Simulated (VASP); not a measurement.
Here is a VASP 6.6.1 calculation.

File INCAR:

```
SYSTEM = SrTiO3
PREC = Accurate
ENCUT = 600
EDIFF = 1E-6
ISMEAR = 0
SIGMA = 0.1
LREAL = .FALSE.
LASPH = .TRUE.
NELM = 120
ALGO = Normal
ISIF = 2
LWAVE = .FALSE.
LCHARG = .TRUE.
GGA = PS
LELF = .TRUE.
LVHAR = .TRUE.
NBANDS = 28
GGA_COMPAT = .FALSE.
```

Contents of KPOINTS:

```
regular mesh
0
G
  6 6 6
  0 0 0
```

POSCAR

```
SrTiO3
1.0
    3.8664308105      0.0000000000      0.0000000000
    0.0000000000      3.8664308105      0.0000000000
    0.0000000000      0.0000000000      3.9115201176
Sr O Ti
1 3 1
Direct
    0.0000000000      0.0000000000      0.0000000000
    0.5000000000      0.5000000000      0.0000000000
    0.0000000000      0.5000000000      0.5000000000
    0.5000000000      0.0000000000      0.5000000000
    0.5000000000      0.5000000000      0.5000000000
```

Potentials or basis: VASP PAW PBE potentials, release 64 (Sr_sv, O, Ti_sv).

Command:

```bash
$ cat potpaw_PBE.64/Sr_sv/POTCAR potpaw_PBE.64/O/POTCAR potpaw_PBE.64/Ti_sv/POTCAR > POTCAR
$ mpirun -np 1 vasp_std > vasp.out
```

What does it give for the band gap on the k mesh?

1.81 eV (least direct gap 2.17 eV).

Predict the pressure.

2.0 GPa.

Stress tensor (GPa, compression positive):
```
2.95 0.00 0.00
0.00 2.95 0.00
0.00 0.00 0.01
```

Caveat: the PAW data sets were made with another functional, which shifts forces and pressure a little. A k mesh can miss the band edges.

Cost: the PBEsol single point behind this (5 atoms in its input) took 49 s (wall time) on one MPI rank of Intel Xeon (Emerald Rapids). The host was shared, so the time is rough.
